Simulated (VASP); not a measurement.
# Zn (P6_3/mmc) in VASP: a series of runs

Zn is run at these levels: LDA; tasks: single point.

Everything below comes from runs of VASP 6.6.1. Logs are shortened: lines on timing, memory, paths and dates and some standing lists are left out, and cuts for length are marked.

**1. The cell of the first run**

The structure is hexagonal, space group P6_3/mmc (No. 194). Conventional cell: a = 2.643 Å, b = 2.643 Å, c = 4.916 Å, α = 90.00°, β = 90.00°, γ = 120.00°. Within 3.5 Å of Zn (site symmetry -6m2) lie 12 Zn at 2.64 to 2.89 Å.

**2. Single point, LDA**

The input, INCAR:

```
SYSTEM = Zn
PREC     = Accurate       ! precision mode
ENCUT    = 500            ! plane-wave cutoff, eV
EDIFF    = 1E-6           ! SCF threshold, eV
ISMEAR   = -1             ! smearing method
SIGMA    = 0.15           ! smearing width, eV
LREAL    = .FALSE.        ! projectors in reciprocal space
LASPH    = .TRUE.         ! aspherical terms in the spheres
NELM     = 120            ! most SCF steps
ALGO     = Normal         ! electronic algorithm
ISIF     = 2              ! what is computed and relaxed
LWAVE    = .FALSE.        ! write WAVECAR
LCHARG   = .TRUE.         ! write CHGCAR
GGA      = CA             ! functional
LELF     = .TRUE.         ! ELF
LVHAR    = .TRUE.       
NBANDS   = 19             ! bands
GGA_COMPAT= .FALSE.
```

The input, KPOINTS:

```
regular mesh
0
G
  12 12 6
  0 0 0
```

The input, POSCAR:

```
Zn
1.0
    2.6430284590      0.0000000000      0.0000000000
   -1.3215142295      2.2889319384      0.0000000000
    0.0000000000      0.0000000000      4.9158349541
Zn
2
Direct
    0.3333333333      0.6666666667      0.2500000000
    0.6666666667      0.3333333333      0.7500000000
```

Potentials or basis: VASP PAW LDA potentials, release 64 (Zn).

Started as:

```bash
$ cat potpaw_LDA.64/Zn/POTCAR > POTCAR
$ mpirun -np 1 vasp_std > vasp.out
```

OUTCAR:

```text
SYSTEM = Zn
   PREC = Accurate
   ENCUT = 500
   EDIFF = 1E-6
   ISMEAR = -1
   LREAL = .FALSE.
   LASPH = .TRUE.
   NELM = 120
   ISIF = 2
   GGA = CA

 ion  position               nearest neighbor table
   1  0.333  0.667  0.250-   2 2.89   2 2.89   2 2.89   2 2.89   2 2.89   2 2.89
   2  0.667  0.333  0.750-   1 2.89   1 2.89   1 2.89   1 2.89   1 2.89   1 2.89

  LATTYP: Found a hexagonal cell.
 ALAT       =     2.6430284590
 C/A-ratio  =     1.8599250936

  Lattice vectors:

 A1 = (   2.6430284590,   0.0000000000,   0.0000000000)
 A2 = (  -1.3215142295,   2.2889319384,   0.0000000000)
 A3 = (   0.0000000000,   0.0000000000,   4.9158349541)

Analysis of symmetry for initial positions (statically):
=====================================================================
 Subroutine PRICEL returns:
 Original cell was already a primitive cell.

 Routine SETGRP: Setting up the symmetry group for a
 hexagonal supercell.

 Subroutine GETGRP returns: Found 24 space group operations
 (whereof 12 operations were pure point group operations)
 out of a pool of 24 trial point group operations.

The static configuration has the point symmetry D_3d.
 The point group associated with its full space group is D_6h.

Analysis of symmetry for dynamics (positions and initial velocities):
=====================================================================
 Subroutine PRICEL returns:
 Original cell was already a primitive cell.

 Routine SETGRP: Setting up the symmetry group for a
 hexagonal supercell.

 Subroutine GETGRP returns: Found 24 space group operations
 (whereof 12 operations were pure point group operations)
 out of a pool of 24 trial point group operations.

The dynamic configuration has the point symmetry D_3d.
 The point group associated with its full space group is D_6h.

 Subroutine INISYM returns: Found 24 space group operations
 (whereof 12 operations are pure point group operations),
 and found     1 'primitive' translations

----------------------------------------------------------------------------------------

                                     Primitive cell

  volume of cell :      29.7394

  direct lattice vectors                    reciprocal lattice vectors
     2.643028459  0.000000000  0.000000000     0.378353853  0.218442493  0.000000000
    -1.321514229  2.288931938  0.000000000     0.000000000  0.436884987  0.000000000
     0.000000000  0.000000000  4.915834954     0.000000000  0.000000000  0.203424242

[... 81 lines left out ...]
   ENCUT  =  500.0 eV  36.75 Ry    6.06 a.u.   4.82  4.82  8.96*2*pi/ulx,y,z
   NELM   =    120;   NELMIN=  2; NELMDL= -5     # of ELM steps
   EDIFF  = 0.1E-05   stopping-criterion for ELM
   LREAL  =      F    real-space projection
   EDIFFG = 0.1E-04   stopping-criterion for IOM
   NSW    =      0    number of steps for IOM
   IBRION =     -1    ionic relax: 0-MD 1-quasi-New 2-CG
   NFREE  =      0    steps in history (QN), initial steepest desc. (CG)
   ISIF   =      2    stress and relaxation
   ISYM   =      2    0-nonsym 1-usesym 2-fastsym
   POTIM  = 0.5000    time-step for ionic-motion
   TEBEG  =    0.0;   TEEND  =   0.0 temperature during run
   PSTRESS=    0.0 pullay stress
   NELECT =      24.0000    total number of electrons
   NUPDOWN=      -1.0000    fix difference up-down
   EMIN   =  10.00;   EMAX   =-10.00  energy-range for DOS
   EFERMI =   0.00;   METHOD = LEGACY
   ISMEAR =    -1;   SIGMA  =   0.15  broadening in eV -4-tet -1-fermi 0-gaus
   EFERMI_NEDOS =   21; number of points for ismear=-14 and -15
   IALGO  =     38    algorithm
   IMIX   =      4    mixing-type and parameters
     AMIX     =   0.40;   BMIX     =  1.00
     AMIX_MAG =   1.60;   BMIX_MAG =  1.00
  volume/ion in A,a.u.               =      14.87       100.35
  Fermi-wavevector in a.u.,A,eV,Ry     =   1.524174  2.880271 31.607785  2.323107
  Thomas-Fermi vector in A             =   2.632517
   LORBIT       =      0    0 simple, 1 ext, 2 COOP (PROOUT), +10 PAW based schemes
   GGA     = CA    functional components
   LHFCALC =     F    Hartree Fock is set to
   AEXX    =    0.0000 exact exchange contribution
   IVDW    =     0    specifies the selected vdW correction
   LEPSILON=     F    determine dielectric tensor
   LRPA    =     F    only Hartree local field effects (RPA)
 non-spin polarized calculation
  energy-cutoff  :      500.00
  volume of cell :       29.74
 maximum number of plane-waves:       774
 NGX is ok and might be reduce to    20

 number of electron      24.0000008 magnetization

 Free energy of the ion-electron system (eV)
  ---------------------------------------------------
  ext. energy  EPLUGINS =         0.00000000
  ---------------------------------------------------
  free energy    TOTEN  =        -3.70332947 eV

  energy without entropy =       -3.66137220  energy(sigma->0) =       -3.68235084

 E-fermi :   3.1071     XC(G=0): -12.0057

 val. band max:        3.0534327134   @ k =   0.3333   0.3333   0.0000
 cond. band min:       3.1667708019   @ k =   0.5000   0.0000   0.5000
 fundamental gap:      0.1133380885
 Fermi energy:         3.1070726434

 k-point     1 :       0.0000    0.0000    0.0000
  band No.  band energies     occupation
      1      -7.5429      2.00000
      2      -5.7389      2.00000
      3      -5.0164      2.00000
      4      -4.7778      2.00000
      5      -4.7778      2.00000
      6      -4.7262      2.00000
[... 505 lines left out ...]
      6      -4.5415      2.00000
[... 11 lines left out ...]
     18      17.9478      0.00000
     19      18.7656      0.00000

 [... further k-points ...]

------------------------ aborting loop because EDIFF is reached ----------------------------------------

  FORCE on cell =-STRESS in cart. coord.  units (eV):
  Direction    XX          YY          ZZ          XY          YZ          ZX
  --------------------------------------------------------------------------------------
  -------------------------------------------------------------------------------------
  Total       -1.6097853     -1.6097883     -0.5380581      0.0000000     -0.0000000      0.0000000
  in kB      -86.7254428    -86.7256058    -28.9872979      0.0000000     -0.0000000      0.0000000
  external PRESSURE =     -67.4794488 kB  Pullay stress =       0.0000000 kB

 VOLUME and BASIS-vectors are now :
 -----------------------------------------------------------------------------
  energy-cutoff  :      500.00
  volume of cell :       29.74
      direct lattice vectors                 reciprocal lattice vectors
     2.643028459  0.000000000  0.000000000     0.378353853  0.218442493  0.000000000
    -1.321514229  2.288931938  0.000000000     0.000000000  0.436884987  0.000000000
     0.000000000  0.000000000  4.915834954     0.000000000  0.000000000  0.203424242

 POSITION                                       TOTAL-FORCE (eV/Angst)
 -----------------------------------------------------------------------------------
     -0.00000      1.52595      1.22896        -0.000000     -0.000000      0.000000
      1.32151      0.76298      3.68688         0.000000      0.000000      0.000000
 -----------------------------------------------------------------------------------
    total drift:                               -0.000000      0.000000     -0.000000

  FREE ENERGIE OF THE ION-ELECTRON SYSTEM (eV)
  ---------------------------------------------------
  free  energy   TOTEN  =        -3.7033294748 eV

  energy  without entropy=       -3.6613722041  energy(sigma->0) =       -3.68235084
```

OSZICAR:

```text
N       E                     dE             d eps       ncg     rms          rms(c)
DAV:   1     0.112079508892E+03    0.11208E+03   -0.12148E+04  2984   0.196E+03
DAV:   2     0.131853730239E+01   -0.11076E+03   -0.10716E+03  2928   0.294E+02
DAV:   3    -0.394160991249E+01   -0.52601E+01   -0.52383E+01  3266   0.711E+01
DAV:   4    -0.397279117168E+01   -0.31181E-01   -0.31174E-01  3190   0.569E+00
DAV:   5    -0.397283350619E+01   -0.42335E-04   -0.42335E-04  3186   0.188E-01    0.421E+00
DAV:   6    -0.372935018384E+01    0.24348E+00   -0.90570E-01  3194   0.203E+01    0.312E+00
DAV:   7    -0.371182030037E+01    0.17530E-01   -0.37118E-02  3662   0.329E+00    0.159E+00
DAV:   8    -0.370335464345E+01    0.84657E-02   -0.29574E-03  3925   0.698E-01    0.488E-02
DAV:   9    -0.370332568197E+01    0.28961E-04   -0.25276E-04  3684   0.183E-01    0.326E-02
DAV:  10    -0.370332954173E+01   -0.38598E-05   -0.15342E-05  3103   0.308E-02    0.275E-03
DAV:  11    -0.370332947477E+01    0.66953E-07   -0.75507E-07  1940   0.140E-02
   1 F= -.37033295E+01 E0= -.36823508E+01  d E =-.419573E-01
```

Run time: 17 s. Hardware: 1 thread of Intel Xeon 8481C, shared host; peak memory 0.15 GiB.

What came out:

```
Free energy            : -3.7033 eV
Pressure               : -6.7 GPa
Band gap on the k mesh : zero (bands 12 and 13 overlap by 4.35 eV)
```

Stress tensor (GPa, compression positive):
```
-8.67  0.00  0.00
 0.00 -8.67  0.00
 0.00  0.00 -2.90
```

Caveat: the stress differs along the axes, from -9 to -3 GPa.

**3. Single point, LDA**

This run uses another cell than the first one, of 15.33 Å³/atom.

The input, INCAR:

```
SYSTEM = Zn
PREC = Accurate
ENCUT = 500
EDIFF = 1E-6
ISMEAR = -1
SIGMA = 0.15
LREAL = .FALSE.
LASPH = .TRUE.
NELM = 120
ALGO = Normal
ISIF = 2
LWAVE = .FALSE.
LCHARG = .FALSE.
NBANDS = 19
GGA_COMPAT = .FALSE.
```

KPOINTS is that of step 2.

The input, POSCAR:

```
Zn
1.0
    2.6700000000      0.0000000000      0.0000000000
   -1.3350000000      2.3122900000      0.0000000000
    0.0000000000      0.0000000000      4.9660000000
Zn
2
Direct
    0.3333333333      0.6666666667      0.2500000000
    0.6666666667      0.3333333333      0.7500000000
```

Potentials or basis: VASP PAW LDA potentials, release 64 (Zn).

Started as:

```bash
$ cat potpaw_LDA.64/Zn/POTCAR > POTCAR
$ mpirun -np 1 vasp_std > vasp.out
```

Wall time 21 s (1 thread of Intel Xeon 8481C, shared host); peak memory 0.15 GiB.

The run converged. Its results:

| Item | Value |
| --- | --- |
| Free energy | -3.6594 eV |
| Pressure | -8.5 GPa |
| Band gap on the k mesh | zero (bands 12 and 13 overlap by 4.33 eV) |

Stress tensor (GPa, compression positive):
```
-10.60   0.00   0.00
  0.00 -10.60   0.00
  0.00   0.00  -4.38
```

Levels at points of the mesh, in eV from the Fermi level:
```tsv
k point	band 10	band 11	band 12	band 13	band 14	band 15
(0.00, 0.00, 0.00)	-7.22	-7.22	-3.63	-3.18	13.34	17.11
(0.50, 0.00, 0.00)	-7.02	-2.86	-2.24	2.47	3.46	3.87
(0.00, 0.00, 0.50)	-7.30	-7.30	-7.30	4.45	4.45	18.40
(0.50, 0.00, 0.50)	-7.03	-1.88	-1.88	-0.01	-0.01	9.92
```

Caveat: the stress differs along the axes, from -11 to -4 GPa.

The gap in the log of VASP goes by the Fermi energy; the results here count the filled bands.